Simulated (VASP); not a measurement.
Mg3AsPb, 5 atoms in the cell. It takes space group Pm-3m (No. 221, cubic). The conventional cell has a = 5.064 Å, b = 5.064 Å, c = 5.064 Å, α = 90.00°, β = 90.00°, γ = 90.00°. Within 3.3 Å of Mg (site symmetry 4/mmm) lie 2 As at 2.53 Å. As (site symmetry m-3m) has 6 Mg at 2.53 Å within 3.3 Å. Within 4.7 Å of Pb (site symmetry m-3m) lie 12 Mg at 3.58 Å and 8 As at 4.39 Å. The cell was generated, and may not be a known phase.

- Program: VASP 6.6.1
- Task: single point
- Functional: PBE
- Potentials or basis: VASP PAW PBE potentials, release 64 (Mg, As, Pb_d)
- Cutoff: 520 eV
- k mesh: 4 × 4 × 4
- Occupations: gaussian, width 0.1 eV
- Spin: no spin polarisation
- Dipole correction: no
- Further INCAR settings: ALGO = Fast; EDIFF = 1e-07; NBANDS = 20

Potentials or basis: VASP PAW PBE potentials, release 64 (Mg, As, Pb_d).

Launch:

```bash
$ cat potpaw_PBE.64/Mg/POTCAR potpaw_PBE.64/As/POTCAR potpaw_PBE.64/Pb_d/POTCAR > POTCAR
$ mpirun -np 1 vasp_std > vasp.out
```

Hardware: 1 thread of Intel(R) Xeon(R) Platinum 8488C (Sapphire Rapids) (shared host).

**Question.** Estimate the wall time of this run.

**Answer.** Wall time 39 s on 1 thread of Intel(R) Xeon(R) Platinum 8488C (Sapphire Rapids) (shared host), peak memory 0.24 GiB. Counts: scf iterations 21, k points 10.
